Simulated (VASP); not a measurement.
# Sc3Ir (Fm-3m) in VASP: single point with PBE

Aim: the single point of Sc3Ir with PBE.

Program: VASP 6.6.1. These are calculated values, not measurements. Logs are shortened: lines on timing, memory, paths and dates and some standing lists are left out, and cuts for length are marked.

## Step 1: The cell of the first run

Symmetry: Fm-3m, No. 225, cubic system. Conventional cell: a = 6.757 Å, b = 6.757 Å, c = 6.757 Å, α = 90.00°, β = 90.00°, γ = 90.00°. Sc (site symmetry m-3m) has 8 Sc at 2.93 Å and 6 Ir at 3.38 Å within 3.9 Å. Within 3.9 Å of Sc (site symmetry -43m) lie 10 Sc at 2.93 to 3.38 Å and 4 Ir at 2.93 Å. Within 3.9 Å of Ir (site symmetry m-3m) lie 14 Sc at 2.93 to 3.38 Å.

## Step 2: Single point, PBE

File INCAR:

```
ALGO     = Normal         # electronic algorithm
EDIFF    = 1E-6           # SCF threshold, eV
ENCUT    = 500            # plane-wave cutoff, eV
GGA      = PE             # functional
GGA_COMPAT= False        
ISIF     = 2              # what is computed and relaxed
ISMEAR   = 0              # smearing method
LASPH    = True           # aspherical terms in the spheres
LCHARG   = True           # write CHGCAR
LELF     = True           # ELF
LREAL    = False          # projectors in reciprocal space
LVHAR    = True         
LWAVE    = False          # write WAVECAR
NBANDS   = 29             # bands
NELM     = 120            # most SCF steps
PREC     = Accurate       # precision mode
SIGMA    = 0.1            # smearing width, eV
```

File KPOINTS:

```
k-points
0
Gamma
  12 12 12
```

File POSCAR:

```
Sc3Ir
1.0
    0.0000000000      3.3785189597      3.3785189597
    3.3785189597      0.0000000000      3.3785189597
    3.3785189597      3.3785189597      0.0000000000
Sc Ir
3 1
Direct
    0.5000000000      0.5000000000      0.5000000000
    0.2500000000      0.2500000000      0.2500000000
    0.7500000000      0.7500000000      0.7500000000
    0.0000000000      0.0000000000      0.0000000000
```

Potentials or basis: VASP PAW PBE potentials, release 64 (Sc_sv, Ir).

Started as:

```console
> cat potpaw_PBE.64/Sc_sv/POTCAR potpaw_PBE.64/Ir/POTCAR > POTCAR
> mpirun -np 1 vasp_std > vasp.out
```

OUTCAR:

```text
EDIFF = 1E-6
   ENCUT = 500
   GGA = PE
   ISIF = 2
   ISMEAR = 0
   LASPH = True
   LREAL = False
   NELM = 120
   PREC = Accurate

 ion  position               nearest neighbor table
   1  0.500  0.500  0.500-   2 2.93   2 2.93   3 2.93   3 2.93   2 2.93   2 2.93   3 2.93   3 2.93
                             4 3.38   4 3.38   4 3.38   4 3.38   4 3.38   4 3.38
   2  0.250  0.250  0.250-   4 2.93   1 2.93   4 2.93   1 2.93   4 2.93   4 2.93   1 2.93   1 2.93
                             3 3.38   3 3.38   3 3.38   3 3.38   3 3.38   3 3.38
   3  0.750  0.750  0.750-   1 2.93   1 2.93   4 2.93   4 2.93   1 2.93   1 2.93   4 2.93   4 2.93
                             2 3.38   2 3.38   2 3.38   2 3.38   2 3.38   2 3.38
   4  0.000  0.000  0.000-   3 2.93   2 2.93   3 2.93   2 2.93   3 2.93   3 2.93   2 2.93   2 2.93
                             1 3.38   1 3.38   1 3.38   1 3.38   1 3.38   1 3.38

  LATTYP: Found a face centered cubic cell.
 ALAT       =     6.7570379194

  Lattice vectors:

 A1 = (   0.0000000000,   3.3785189597,   3.3785189597)
 A2 = (   3.3785189597,   0.0000000000,   3.3785189597)
 A3 = (   3.3785189597,   3.3785189597,   0.0000000000)

Analysis of symmetry for initial positions (statically):
=====================================================================
 Subroutine PRICEL returns:
 Original cell was already a primitive cell.

 Routine SETGRP: Setting up the symmetry group for a
 face centered cubic supercell.

 Subroutine GETGRP returns: Found 48 space group operations
 (whereof 48 operations were pure point group operations)
 out of a pool of 48 trial point group operations.

The static configuration has the point symmetry O_h .

Analysis of symmetry for dynamics (positions and initial velocities):
=====================================================================
 Subroutine PRICEL returns:
 Original cell was already a primitive cell.

 Routine SETGRP: Setting up the symmetry group for a
 face centered cubic supercell.

 Subroutine GETGRP returns: Found 48 space group operations
 (whereof 48 operations were pure point group operations)
 out of a pool of 48 trial point group operations.

The dynamic configuration has the point symmetry O_h .

 Subroutine INISYM returns: Found 48 space group operations
 (whereof 48 operations are pure point group operations),
 and found     1 'primitive' translations

----------------------------------------------------------------------------------------

                                     Primitive cell

  volume of cell :      77.1275

  direct lattice vectors                    reciprocal lattice vectors
     0.000000000  3.378518960  3.378518960    -0.147993842  0.147993842  0.147993842
     3.378518960  0.000000000  3.378518960     0.147993842 -0.147993842  0.147993842
     3.378518960  3.378518960  0.000000000     0.147993842  0.147993842 -0.147993842

  length of vectors
     4.777947334  4.777947334  4.777947334     0.256332853  0.256332853  0.256332853

  position of ions in fractional coordinates (direct lattice)
     0.500000000  0.500000000  0.500000000
     0.250000000  0.250000000  0.250000000
     0.750000000  0.750000000  0.750000000
     0.000000000  0.000000000  0.000000000

  ion indices of the primitive-cell ions
   primitive index   ion index
                 1           1
                 2           2
                 3           3
                 4           4

----------------------------------------------------------------------------------------

 KPOINTS: k-points

Automatic generation of k-mesh.
 Grid dimensions read from file:
 generate k-points for:   12   12   12

 Generating k-lattice:

  Cartesian coordinates                     Fractional coordinates (reciprocal lattice)
    -0.012332820  0.012332820  0.012332820     0.083333333  0.000000000  0.000000000
     0.012332820 -0.012332820  0.012332820     0.000000000  0.083333333  0.000000000
     0.012332820  0.012332820 -0.012332820     0.000000000  0.000000000  0.083333333

  Length of vectors
     0.021361071  0.021361071  0.021361071

  Shift w.r.t. Gamma in fractional coordinates (k-lattice)
     0.000000000  0.000000000  0.000000000

 Subroutine IBZKPT returns following result:
 ===========================================

 Found     72 irreducible k-points:

 Following reciprocal coordinates:
            Coordinates               Weight
  0.000000  0.000000  0.000000      1.000000
  0.083333  0.000000  0.000000      8.000000
  0.166667  0.000000  0.000000      8.000000
  0.250000  0.000000  0.000000      8.000000
  0.333333  0.000000  0.000000      8.000000
  0.416667  0.000000  0.000000      8.000000
[... 16 lines left out ...]
  0.500000  0.166667  0.000000     24.000000
 -0.416667  0.166667  0.000000     24.000000
 [... further k-points ...]
   k-points           NKPTS =     72   k-points in BZ     NKDIM =     72   number of bands    NBANDS=     29
   number of dos      NEDOS =    301   number of ions     NIONS =      4
   total plane-waves  NPLWV =  46656
   dimension x,y,z NGX =    36 NGY =   36 NGZ =   36
   dimension x,y,z NGXF=    72 NGYF=   72 NGZF=   72
   ions per type =               3   1
   NGX,Y,Z   is equivalent  to a cutoff of  12.53, 12.53, 12.53 a.u.
   NGXF,Y,Z  is equivalent  to a cutoff of  25.05, 25.05, 25.05 a.u.
 SYSTEM =  unknown system
   PREC   = accura    normal or accurate (medium, high low for compatibility)
   ISTART =      0    job   : 0-new  1-cont  2-samecut
   ICHARG =      2    charge: 1-file 2-atom 10-const
   ISPIN  =      1    spin polarized calculation?
   LNONCOLLINEAR =      F non collinear calculations
   LSORBIT =      F    spin-orbit coupling
   LASPH  =      T    aspherical Exc in radial PAW
   ENCUT  =  500.0 eV  36.75 Ry    6.06 a.u.   8.71  8.71  8.71*2*pi/ulx,y,z
   NELM   =    120;   NELMIN=  2; NELMDL= -5     # of ELM steps
   EDIFF  = 0.1E-05   stopping-criterion for ELM
   LREAL  =      F    real-space projection
   EDIFFG = 0.1E-04   stopping-criterion for IOM
   NSW    =      0    number of steps for IOM
   IBRION =     -1    ionic relax: 0-MD 1-quasi-New 2-CG
   NFREE  =      0    steps in history (QN), initial steepest desc. (CG)
   ISIF   =      2    stress and relaxation
   ISYM   =      2    0-nonsym 1-usesym 2-fastsym
   POTIM  = 0.5000    time-step for ionic-motion
   TEBEG  =    0.0;   TEEND  =   0.0 temperature during run
   PSTRESS=    0.0 pullay stress
   NELECT =      42.0000    total number of electrons
   NUPDOWN=      -1.0000    fix difference up-down
   EMIN   =  10.00;   EMAX   =-10.00  energy-range for DOS
   EFERMI =   0.00;   METHOD = LEGACY
   ISMEAR =     0;   SIGMA  =   0.10  broadening in eV -4-tet -1-fermi 0-gaus
   EFERMI_NEDOS =   21; number of points for ismear=-14 and -15
   IALGO  =     38    algorithm
   IMIX   =      4    mixing-type and parameters
     AMIX     =   0.40;   BMIX     =  1.00
     AMIX_MAG =   1.60;   BMIX_MAG =  1.00
  volume/ion in A,a.u.               =      19.28       130.12
  Fermi-wavevector in a.u.,A,eV,Ry     =   1.336867  2.526313 24.316518  1.787214
  Thomas-Fermi vector in A             =   2.465460
   LORBIT       =      0    0 simple, 1 ext, 2 COOP (PROOUT), +10 PAW based schemes
   GGA     = PE    functional components
   LHFCALC =     F    Hartree Fock is set to
   AEXX    =    0.0000 exact exchange contribution
   IVDW    =     0    specifies the selected vdW correction
   LEPSILON=     F    determine dielectric tensor
   LRPA    =     F    only Hartree local field effects (RPA)
 non-spin polarized calculation
 Gauss-broadening in eV      SIGMA  =   0.10
  energy-cutoff  :      500.00
  volume of cell :       77.13
 maximum number of plane-waves:      1980
   NGX = 17   NGY = 17   NGZ = 17

 number of electron      42.0000004 magnetization

 Free energy of the ion-electron system (eV)
  ---------------------------------------------------
  ext. energy  EPLUGINS =         0.00000000
  ---------------------------------------------------
  free energy    TOTEN  =       -29.29057089 eV

  energy without entropy =      -29.25544180  energy(sigma->0) =      -29.27300634

 E-fermi :   5.6464     XC(G=0): -11.2172

 val. band max:        5.6428023764   @ k =  -0.4167   0.2500   0.0000
 cond. band min:       5.6523968315   @ k =  -0.3333   0.3333   0.1667
 fundamental gap:      0.0095944550
 Fermi energy:         5.6463629757

 k-point     1 :       0.0000    0.0000    0.0000
  band No.  band energies     occupation
      1     -44.0853      2.00000
      2     -43.6116      2.00000
      3     -43.5934      2.00000
      4     -22.8097      2.00000
      5     -22.8097      2.00000
      6     -22.8097      2.00000
[... 21 lines left out ...]
     28       8.9422      0.00000
     29       9.6197      0.00000

 k-point     2 :       0.0833    0.0000    0.0000
  band No.  band energies     occupation
      1     -44.0843      2.00000
      2     -43.6120      2.00000
      3     -43.5941      2.00000
      4     -22.8127      2.00000
      5     -22.8127      2.00000
      6     -22.8123      2.00000
[... 21 lines left out ...]
     28       8.9218      0.00000
     29       9.4162      0.00000

 k-point     3 :       0.1667    0.0000    0.0000
  band No.  band energies     occupation
      1     -44.0813      2.00000
      2     -43.6130      2.00000
      3     -43.5961      2.00000
      4     -22.8207      2.00000
      5     -22.8207      2.00000
      6     -22.8174      2.00000
[... 21 lines left out ...]
     28       8.8667      0.00000
     29       8.8696      0.00000

 k-point     4 :       0.2500    0.0000    0.0000
  band No.  band energies     occupation
      1     -44.0772      2.00000
      2     -43.6141      2.00000
      3     -43.5993      2.00000
      4     -22.8310      2.00000
      5     -22.8310      2.00000
      6     -22.8210      2.00000
[... 21 lines left out ...]
     28       8.7724      0.00000
     29       8.7776      0.00000

 k-point     5 :       0.3333    0.0000    0.0000
  band No.  band energies     occupation
      1     -44.0730      2.00000
      2     -43.6147      2.00000
      3     -43.6029      2.00000
      4     -22.8408      2.00000
      5     -22.8408      2.00000
      6     -22.8213      2.00000
[... 21 lines left out ...]
     28       8.6054      0.00000
     29       8.6058      0.00000
[... 510 lines left out ...]
     28       8.2111      0.00000
     29       8.5949      0.00000

 k-point    22 :       0.4167    0.1667    0.0000
  band No.  band energies     occupation
      1     -44.0696      2.00000
      2     -43.6156      2.00000
      3     -43.6054      2.00000
      4     -22.8626      2.00000
      5     -22.8536      2.00000
      6     -22.8065      2.00000
[... 21 lines left out ...]
     28       7.9976      0.00000
     29       8.5777      0.00000

 k-point    23 :       0.5000    0.1667    0.0000
  band No.  band energies     occupation
      1     -44.0674      2.00000
      2     -43.6147      2.00000
      3     -43.6085      2.00000
      4     -22.8636      2.00000
      5     -22.8523      2.00000
      6     -22.8149      2.00000
[... 21 lines left out ...]
     28       8.1549      0.00000
     29       8.4667      0.00000

 k-point    24 :      -0.4167    0.1667    0.0000
  band No.  band energies     occupation
      1     -44.0672      2.00000
      2     -43.6140      2.00000
      3     -43.6096      2.00000
      4     -22.8593      2.00000
      5     -22.8490      2.00000
      6     -22.8235      2.00000
[... 21 lines left out ...]
     28       8.0185      0.00000
     29       8.5536      0.00000

 [... further k-points ...]

------------------------ aborting loop because EDIFF is reached ----------------------------------------

  FORCE on cell =-STRESS in cart. coord.  units (eV):
  Direction    XX          YY          ZZ          XY          YZ          ZX
  --------------------------------------------------------------------------------------
  -------------------------------------------------------------------------------------
  Total        0.0398755      0.0398755      0.0398755     -0.0000000     -0.0000000      0.0000000
  in kB        0.8283386      0.8283386      0.8283386     -0.0000000     -0.0000000      0.0000000
  external PRESSURE =       0.8283386 kB  Pullay stress =       0.0000000 kB

 VOLUME and BASIS-vectors are now :
 -----------------------------------------------------------------------------
  energy-cutoff  :      500.00
  volume of cell :       77.13
      direct lattice vectors                 reciprocal lattice vectors
     0.000000000  3.378518960  3.378518960    -0.147993842  0.147993842  0.147993842
     3.378518960  0.000000000  3.378518960     0.147993842 -0.147993842  0.147993842
     3.378518960  3.378518960  0.000000000     0.147993842  0.147993842 -0.147993842

 POSITION                                       TOTAL-FORCE (eV/Angst)
 -----------------------------------------------------------------------------------
      3.37852      3.37852      3.37852        -0.000000     -0.000000     -0.000000
      1.68926      1.68926      1.68926         0.000000      0.000000      0.000000
      5.06778      5.06778      5.06778        -0.000000     -0.000000      0.000000
      0.00000      0.00000      0.00000        -0.000000     -0.000000     -0.000000
 -----------------------------------------------------------------------------------
    total drift:                                0.000000      0.000000      0.000000

  FREE ENERGIE OF THE ION-ELECTRON SYSTEM (eV)
  ---------------------------------------------------
  free  energy   TOTEN  =       -29.2905708861 eV

  energy  without entropy=      -29.2554417987  energy(sigma->0) =      -29.27300634
```

It took 3.2 min on 1 thread of Intel Xeon Platinum 8259CL at 2.50GHz (Skylake/Cascade Lake), shared host; peak memory 0.28 GiB.

What came out:

| Property | Result |
| --- | --- |
| Free energy | -29.2906 eV |
| Pressure | 0.1 GPa |
| Band gap on the k mesh | zero (bands 21 and 22 overlap by 0.67 eV) |

Caveat: spin-orbit coupling is left out, which moves the levels of the heavy elements.
